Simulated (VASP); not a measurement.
# PbSeS in VASP: settings compared

Aim: see how the results for PbSeS move with the level of theory and the settings. Levels: PBE, PBEsol, LDA. Tasks: relaxation of cell and atoms.

Everything below comes from runs of VASP 6.6.1. Logs are shortened: lines on timing, memory, paths and dates and some standing lists are left out, and cuts for length are marked.

### Step 1. The cell of the first run

The cell holds a slab with vacuum, 3 atoms: a = 3.896 Å, b = 3.896 Å, c = 18.000 Å, α = 90.00°, β = 90.00°, γ = 120.00°.

### Step 2. Relaxation of cell and atoms, PBE

File INCAR:

```
SYSTEM = PbSeS
PREC = Accurate ; ENCUT = 500
EDIFF = 1E-7 ; ISMEAR = -1
SIGMA = 0.02 ; LREAL = .False.
LASPH = .True. ; NELM = 120
ALGO = Normal ; ISIF = 3
LWAVE = .False. ; LCHARG = .False.
LDIPOL = .True. ; IDIPOL = 3
DIPOL = 0.5 0.5 0.500 ; GGA = PE
IBRION = 2 ; NSW = 80
EDIFFG = -0.005 ; GGA_COMPAT = .False.
NELMIN = 4 ; NELMDL = -8
LATTICE_CONSTRAINTS = .TRUE. .TRUE. .FALSE.
```

File KPOINTS:

```
Automatic mesh
0
Gamma
  12 12 1
  0 0 0
```

File POSCAR:

```
PbSeS
1.0
    3.8955136900      0.0000000000      0.0000000000
   -1.9477568450      3.3736138163      0.0000000000
    0.0000000000      0.0000000000     18.0000000000
Pb S Se
1 1 1
Direct
    0.0000000000      0.0000000000      0.5000000000
    0.3333333333      0.6666666667      0.5879386306
    0.6666666667      0.3333333333      0.4120613694
```

Potentials or basis: VASP PAW PBE potentials, release 64 (Pb_d, S, Se).

The run is started by

```
$ cat potpaw_PBE.64/Pb_d/POTCAR potpaw_PBE.64/S/POTCAR potpaw_PBE.64/Se/POTCAR > POTCAR
$ mpirun -np 1 vasp_std > vasp.out
```

OUTCAR:

```text
SYSTEM = PbSeS
   PREC = Accurate
   ENCUT = 500
   EDIFF = 1E-7
   ISMEAR = -1
   LREAL = .False.
   LASPH = .True.
   NELM = 120
   ISIF = 3
   GGA = PE
   IBRION = 2
   NSW = 80
   EDIFFG = -0.005
   NELMIN = 4
   NELMDL = -8

 ion  position               nearest neighbor table
   1  0.000  0.000  0.500-   2 2.75   3 2.75   2 2.75   3 2.75   3 2.75   2 2.75
   2  0.333  0.667  0.588-   1 2.75   1 2.75   1 2.75
   3  0.667  0.333  0.412-   1 2.75   1 2.75   1 2.75

  LATTYP: Found a hexagonal cell.
 ALAT       =     3.8955136900
 C/A-ratio  =     4.6206999724

  Lattice vectors:

 A1 = (   3.8955136900,   0.0000000000,   0.0000000000)
 A2 = (  -1.9477568450,   3.3736138163,   0.0000000000)
 A3 = (   0.0000000000,   0.0000000000,  18.0000000000)

Analysis of symmetry for initial positions (statically):
=====================================================================
 Subroutine PRICEL returns:
 Original cell was already a primitive cell.

 Routine SETGRP: Setting up the symmetry group for a
 hexagonal supercell.

 Subroutine GETGRP returns: Found  6 space group operations
 (whereof  6 operations were pure point group operations)
 out of a pool of 24 trial point group operations.

The static configuration has the point symmetry C_3v.

Analysis of symmetry for dynamics (positions and initial velocities):
=====================================================================
 Subroutine PRICEL returns:
 Original cell was already a primitive cell.

 Routine SETGRP: Setting up the symmetry group for a
 hexagonal supercell.

 Subroutine GETGRP returns: Found  6 space group operations
 (whereof  6 operations were pure point group operations)
 out of a pool of 24 trial point group operations.

The dynamic configuration has the point symmetry C_3v.

 Subroutine INISYM returns: Found  6 space group operations
 (whereof  6 operations are pure point group operations),
 and found     1 'primitive' translations

----------------------------------------------------------------------------------------

                                     Primitive cell

[... 94 lines left out ...]
   POTIM  = 0.5000    time-step for ionic-motion
   TEBEG  =    0.0;   TEEND  =   0.0 temperature during run
   PSTRESS=    0.0 pullay stress
   NELECT =      26.0000    total number of electrons
   NUPDOWN=      -1.0000    fix difference up-down
   EMIN   =  10.00;   EMAX   =-10.00  energy-range for DOS
   EFERMI =   0.00;   METHOD = LEGACY
   ISMEAR =    -1;   SIGMA  =   0.02  broadening in eV -4-tet -1-fermi 0-gaus
   EFERMI_NEDOS =   21; number of points for ismear=-14 and -15
   IALGO  =     38    algorithm
   IMIX   =      4    mixing-type and parameters
     AMIX     =   0.40;   BMIX     =  1.00
     AMIX_MAG =   1.60;   BMIX_MAG =  1.00
  volume/ion in A,a.u.               =      78.85       532.12
  Fermi-wavevector in a.u.,A,eV,Ry     =   0.784191  1.481906  8.366974  0.614955
  Thomas-Fermi vector in A             =   1.888273
   LORBIT       =      0    0 simple, 1 ext, 2 COOP (PROOUT), +10 PAW based schemes
   GGA     = PE    functional components
   LHFCALC =     F    Hartree Fock is set to
   AEXX    =    0.0000 exact exchange contribution
   IVDW    =     0    specifies the selected vdW correction
   LEPSILON=     F    determine dielectric tensor
   LRPA    =     F    only Hartree local field effects (RPA)
 conjugate gradient relaxation of ions
 non-spin polarized calculation
  energy-cutoff  :      500.00
  volume of cell :      236.56
 maximum number of plane-waves:      6035
   NGX = 15   NGY = 15   NGZ = 65

 dipolmoment           0.000000      0.000000     -0.000015 electrons x Angstroem

--------------------------------------- Ionic step        1  -------------------------------------------

 number of electron      26.0000006 magnetization

 Free energy of the ion-electron system (eV)
  ---------------------------------------------------
  ext. energy  EPLUGINS =         0.00000000
  ---------------------------------------------------
  free energy    TOTEN  =       -11.03765701 eV

  energy without entropy =      -11.03765648  energy(sigma->0) =      -11.03765675

------------------------ aborting loop because EDIFF is reached ----------------------------------------

  FORCE on cell =-STRESS in cart. coord.  units (eV):
  Direction    XX          YY          ZZ          XY          YZ          ZX
  --------------------------------------------------------------------------------------
  -------------------------------------------------------------------------------------
  Total        1.0075512      1.0075512      0.9924742      0.0000000      0.0000000      0.0000000
  in kB        6.8240958      6.8240958      6.7219800      0.0000000      0.0000000      0.0000000
  external PRESSURE =       6.7900572 kB  Pullay stress =       0.0000000 kB
[... 246 lines left out ...]
--------------------------------------- Ionic step        8  -------------------------------------------

 number of electron      25.9999999 magnetization

 dipolmoment           0.000000      0.000000      0.025633 electrons x Angstroem

 Free energy of the ion-electron system (eV)
  ---------------------------------------------------
  ext. energy  EPLUGINS =         0.00000000
  ---------------------------------------------------
  free energy    TOTEN  =       -11.09921082 eV

  energy without entropy =      -11.09916805  energy(sigma->0) =      -11.09918943

 E-fermi :  -2.8319     XC(G=0):  -3.6815

 val. band max:       -2.9533306517   @ k =   0.0000   0.0000   0.0000
 cond. band min:      -2.7190809593   @ k =   0.5000  -0.0000   0.0000
 fundamental gap:      0.2342496924
 Fermi energy:        -2.8319087806

 k-point     1 :       0.0000    0.0000    0.0000
  band No.  band energies     occupation
      1     -19.3532      2.00000
      2     -19.3532      2.00000
      3     -19.3045      2.00000
      4     -19.2641      2.00000
      5     -19.2641      2.00000
      6     -16.1407      2.00000
[... 359 lines left out ...]
      6     -14.2967      2.00000
[... 9 lines left out ...]
     16       2.2876      0.00000
     17       3.4460      0.00000

------------------------ aborting loop because EDIFF is reached ----------------------------------------

 vacuum level on the upper side and lower side of the slab       (xc-potential included)         0.061        -0.283

  FORCE on cell =-STRESS in cart. coord.  units (eV):
  Direction    XX          YY          ZZ          XY          YZ          ZX
  --------------------------------------------------------------------------------------
  -------------------------------------------------------------------------------------
  Total       -0.0056730     -0.0056730     -0.0263767      0.0000000     -0.0000000      0.0000000
  in kB       -0.0377449     -0.0377449     -0.1754961      0.0000000     -0.0000000      0.0000000
  external PRESSURE =      -0.0836620 kB  Pullay stress =       0.0000000 kB
[... 18 lines left out ...]
  FREE ENERGIE OF THE ION-ELECTRON SYSTEM (eV)
  ---------------------------------------------------
  free  energy   TOTEN  =       -11.0992108182 eV

  energy  without entropy=      -11.0991680506  energy(sigma->0) =      -11.09918943

 reached required accuracy - stopping structural energy minimisation

 vacuum level on the upper side and lower side of the slab         3.350         2.997
```

OSZICAR:

```text
N       E                     dE             d eps       ncg     rms          rms(c)
DAV:   1     0.234064717347E+03    0.23406E+03   -0.10321E+04   654   0.117E+03
DAV:   2     0.124527296942E+02   -0.22161E+03   -0.21949E+03   883   0.298E+02
DAV:   3    -0.106688207870E+02   -0.23122E+02   -0.22870E+02   767   0.113E+02
[... 108 lines left out ...]
DAV:   3    -0.110992118903E+02    0.49088E-05   -0.21595E-05   829   0.622E-02    0.354E-03
DAV:   4    -0.110992113246E+02    0.56572E-06   -0.57758E-06   769   0.170E-02    0.245E-03
DAV:   5    -0.110992110686E+02    0.25598E-06   -0.71744E-07   805   0.605E-03    0.120E-03
DAV:   6    -0.110992108975E+02    0.17107E-06   -0.12643E-07   601   0.340E-03    0.694E-04
DAV:   7    -0.110992108182E+02    0.79322E-07   -0.39837E-08   581   0.177E-03
   8 F= -.11099211E+02 E0= -.11099189E+02  d E =-.230230E-05
```

CONTCAR:

```text
PbSeS
   1.00000000000000
     3.9303387146752513   -0.0000000000000000    0.0000000000000000
    -1.9651693573376257    3.4037731723553963    0.0000000000000000
     0.0000000000000000    0.0000000000000000   18.0000000000000000
  Pb              S               Se
     1     1     1
Direct
     0.0000000000000000    1.0000000000000000    0.5030551505058721
     0.3333333332999970    0.6666666667000030    0.5878416911105675
     0.6666666667000030    0.3333333332999970    0.4091031583835602

  0.00000000E+00  0.00000000E+00  0.00000000E+00
  0.00000000E+00  0.00000000E+00  0.00000000E+00
  0.00000000E+00  0.00000000E+00  0.00000000E+00
```

Wall time 4.4 min (1 thread of Intel Xeon 6975P-C (Granite Rapids), shared host); peak memory 0.4 GiB.

What came out:

```
Free energy                           : -11.0992 eV
Relaxed cell                          : a = 3.930 Å, b = 3.930 Å, c = 18.000 Å, α = 90.00°, β = 90.00°, γ = 120.00°
Space group after relaxing (to 0.1 Å) : P3m1 (No. 156)
Energy gained by relaxing             : 20.5 meV/atom
Ionic steps                           : 8
Band gap on the k mesh                : 0.23 eV (least direct gap 0.56 eV)
```

Forces in eV/Å, atoms in the order of the input:
```
Pb   0.000  0.000 -0.002
S    0.000  0.000  0.000
Se   0.000  0.000  0.002
```

The path:
```tsv
step	energy change (eV)	largest force (eV/Å)	pressure (GPa)	volume (Å³)
1	0.0000	1.1387	0.68	236.56
2	-0.0589	0.0037	-0.16	244.28
3	-0.0595	0.0888	-0.09	243.58
4	-0.0609	0.0559	0.02	241.81
5	-0.0610	0.0678	0.03	241.54
6	-0.0613	0.0468	0.02	241.29
7	-0.0616	0.0073	0.00	240.72
8	-0.0616	0.0025	-0.01	240.80
```

Final structure:
```
CELL_PARAMETERS angstrom
3.93034 0.00000 0.00000
-1.96517 3.40377 0.00000
0.00000 0.00000 18.00000
ATOMIC_POSITIONS crystal
Pb 0.00000 0.00000 0.50306
S 0.33333 0.66667 0.58784
Se 0.66667 0.33333 0.40910
```

Caveat: the relaxation moved the vacuum too, so the length across it says nothing of the material; spin-orbit coupling is left out, which moves the levels of the heavy elements.

### Step 3. Relaxation of cell and atoms, PBEsol

This run uses another cell than the first one.

File INCAR:

```
SYSTEM = PbSeS
ALGO     = Normal         ! electronic algorithm
DIPOL    = 0.5 0.5 0.299
EDIFF    = 1E-7           ! SCF threshold, eV
EDIFFG   = -0.005         ! ionic threshold
ENCUT    = 500            ! plane-wave cutoff, eV
GGA      = PS             ! functional
GGA_COMPAT= .False.      
IBRION   = 2              ! ionic algorithm
IDIPOL   = 3            
ISIF     = 3              ! what is computed and relaxed
ISMEAR   = -1             ! smearing method
LASPH    = .True.         ! aspherical terms in the spheres
LATTICE_CONSTRAINTS= .TRUE. .TRUE. .FALSE.
LCHARG   = .False.        ! write CHGCAR
LDIPOL   = .True.       
LREAL    = .False.        ! projectors in reciprocal space
LWAVE    = .False.        ! write WAVECAR
NELM     = 120            ! most SCF steps
NELMDL   = -8           
NELMIN   = 4            
NSW      = 80             ! ionic steps
PREC     = Accurate       ! precision mode
SIGMA    = 0.02           ! smearing width, eV
```

File KPOINTS:

```
k-points
0
Gamma
  12 12 1
  0 0 0
```

File POSCAR:

```
PbSeS
1.0
    3.9320808108      0.0000000000      0.0000000000
   -1.9660404054      3.4052818718      0.0000000000
    0.0000000000      0.0000000000     30.1315814032
Pb S Se
1 1 1
Direct
    0.0000000000      0.0000000000      0.3004956753
    0.3333333333      0.6666666667      0.3511230918
    0.6666666667      0.3333333333      0.2444510289
```

Potentials or basis: VASP PAW PBE potentials, release 64 (Pb_d, S, Se).

The run is started by

```
$ cat potpaw_PBE.64/Pb_d/POTCAR potpaw_PBE.64/S/POTCAR potpaw_PBE.64/Se/POTCAR > POTCAR
$ mpirun -np 1 vasp_std > vasp.out
```

Wall time 9.4 min (1 thread of Intel Xeon 6975P-C (Granite Rapids), shared host); peak memory 0.61 GiB.

The run converged. Its results:

* Free energy: -12.1014 eV
* Relaxed cell: a = 3.853 Å, b = 3.853 Å, c = 30.132 Å, α = 90.00°, β = 90.00°, γ = 120.00°
* Space group after relaxing (to 0.1 Å): P3m1 (No. 156)
* Energy gained by relaxing: 10.4 meV/atom
* Ionic steps: 8
* Band gap on the k mesh: 0.19 eV (least direct gap 0.56 eV)

Step by step:
```tsv
step	energy change (eV)	largest force (eV/Å)	pressure (GPa)	volume (Å³)
1	0.0000	0.2812	-0.49	403.46
2	-0.0301	0.0795	0.10	385.41
3	-0.0311	0.0250	0.00	388.03
4	-0.0311	0.0190	-0.01	388.33
5	-0.0311	0.0112	-0.01	388.17
6	-0.0311	0.0109	-0.01	387.70
7	-0.0312	0.0067	0.00	387.16
8	-0.0312	0.0020	0.00	387.39
```

Final structure:
```
Pb S Se
1.0
     3.85299    0.00000    0.00000
    -1.92650    3.33679    0.00000
     0.00000    0.00000   30.13158
Pb S Se
1 1 1
Cartesian
  0.0000 0.0000 9.0529
  0.0000 2.2245 10.5737
  1.9265 1.1123 7.3734
```

Levels at points of the mesh, in eV from the valence-band top:
| k point | band 11 | band 12 | band 13 | band 14 | band 15 | band 16 |
| --- | --- | --- | --- | --- | --- | --- |
| (0.00, 0.00, 0.00) | -0.89 | 0.00 | 0.00 | 0.77 | 3.09 | 4.84 |
| (0.50, 0.00, 0.00) | -2.28 | -0.77 | -0.38 | 0.19 | 3.96 | 5.43 |

Caveat: the relaxation moved the vacuum too, so the length across it says nothing of the material; the PAW data sets were made with another functional, which shifts forces and pressure a little; spin-orbit coupling is left out, which moves the levels of the heavy elements.

### Step 4. Relaxation of cell and atoms, LDA

This run uses another cell than the first one.

File INCAR:

```
SYSTEM = PbSeS
ALGO = Normal
DIPOL = 0.5 0.5 0.299
EDIFF = 1E-7
EDIFFG = -0.005
ENCUT = 500
GGA = CA
GGA_COMPAT = .FALSE.
IBRION = 2
IDIPOL = 3
ISIF = 3
ISMEAR = -1
LASPH = .TRUE.
LATTICE_CONSTRAINTS = .TRUE. .TRUE. .FALSE.
LCHARG = .FALSE.
LDIPOL = .TRUE.
LREAL = .FALSE.
LWAVE = .FALSE.
NELM = 120
NELMDL = -8
NELMIN = 4
NSW = 80
PREC = Accurate
SIGMA = 0.02
```

File KPOINTS:

```
k-points
0
G
  12 12 1
  0 0 0
```

POSCAR is that of step 3.

Potentials or basis: VASP PAW LDA potentials, release 64 (Pb_d, S, Se).

The run is started by

```
$ cat potpaw_LDA.64/Pb_d/POTCAR potpaw_LDA.64/S/POTCAR potpaw_LDA.64/Se/POTCAR > POTCAR
$ mpirun -np 1 vasp_std > vasp.out
```

It took 8.6 min on 1 thread of Intel Xeon 6975P-C (Granite Rapids), shared host; peak memory 0.49 GiB.

It converged, with:

* Free energy: -12.8577 eV
* Relaxed cell: a = 3.817 Å, b = 3.817 Å, c = 30.132 Å, α = 90.00°, β = 90.00°, γ = 120.00°
* Space group after relaxing (to 0.1 Å): P3m1 (No. 156)
* Energy gained by relaxing: 24.1 meV/atom
* Ionic steps: 8
* Largest force after relaxing: 0.005 eV/Å
* Band gap on the k mesh: 0.16 eV (least direct gap 0.56 eV)

Forces in eV/Å, atoms in the order of the input:
```
Pb   0.000  0.000  0.005
S    0.000  0.000 -0.003
Se   0.000  0.000 -0.002
```

Step by step:
| step | energy change (eV) | largest force (eV/Å) | pressure (GPa) | volume (Å³) |
| --- | --- | --- | --- | --- |
| 1 | 0.0000 | 0.4504 | -0.75 | 403.46 |
| 2 | -0.0688 | 0.1256 | 0.19 | 376.12 |
| 3 | -0.0722 | 0.0198 | 0.00 | 380.64 |
| 4 | -0.0722 | 0.0100 | -0.01 | 381.09 |
| 5 | -0.0722 | 0.0030 | -0.02 | 380.98 |
| 6 | -0.0722 | 0.0179 | -0.02 | 380.64 |
| 7 | -0.0722 | 0.0112 | -0.01 | 380.38 |
| 8 | -0.0722 | 0.0049 | 0.00 | 380.16 |

Final structure:
```yaml
crystal:
  lattice:
    - [3.81685, 0.00000, 0.00000]
    - [-1.90843, 3.30549, 0.00000]
    - [0.00000, 0.00000, 30.13158]
  atoms:
    - { symbol: Pb, position: [0.00000, 0.00000, 0.30042] }
    - { symbol: S, position: [0.33333, 0.66667, 0.35069] }
    - { symbol: Se, position: [0.66667, 0.33333, 0.24496] }
```

Levels at points of the mesh, in eV from the valence-band top:
| k point | band 11 | band 12 | band 13 | band 14 | band 15 | band 16 |
| --- | --- | --- | --- | --- | --- | --- |
| (0.00, 0.00, 0.00) | -0.92 | 0.00 | 0.00 | 0.78 | 3.04 | 4.83 |
| (0.50, 0.00, 0.00) | -2.37 | -0.83 | -0.40 | 0.16 | 3.89 | 5.34 |

Caveat: the relaxation moved the vacuum too, so the length across it says nothing of the material; spin-orbit coupling is left out, which moves the levels of the heavy elements.

### Step 5. Summary

| level | potentials or basis | cell | gap on the mesh (eV) | relaxed volume (Å³/atom) |
| --- | --- | --- | --- | --- |
| PBE | VASP PAW PBE potentials, release 64 (Pb_d, S, Se) | relaxed from a = 3.896, b = 3.896, c = 18.000 Å, angles 90.0, 90.0, 120.0°, 3 atoms, atomic positions A | 0.23 | 80.27 |
| PBEsol | VASP PAW PBE potentials, release 64 (Pb_d, S, Se) | relaxed from a = 3.932, b = 3.932, c = 30.132 Å, angles 90.0, 90.0, 120.0°, 3 atoms, atomic positions B | 0.19 | 129.13 |
| LDA | VASP PAW LDA potentials, release 64 (Pb_d, S, Se) | relaxed from a = 3.932, b = 3.932, c = 30.132 Å, angles 90.0, 90.0, 120.0°, 3 atoms, atomic positions B | 0.16 | 126.72 |

Alike in all rows: task relaxation of cell and atoms; no spin polarisation; k mesh 12 × 12 × 1; cutoff (eV) 500; smearing fermi-dirac 0.02 eV.

Caveats: the relaxation moved the vacuum too, so the length across it says nothing of the material; spin-orbit coupling is left out, which moves the levels of the heavy elements; the PAW data sets were made with another functional, which shifts forces and pressure a little (at least some runs).

Absolute energies hang on the potentials; compare differences alone.
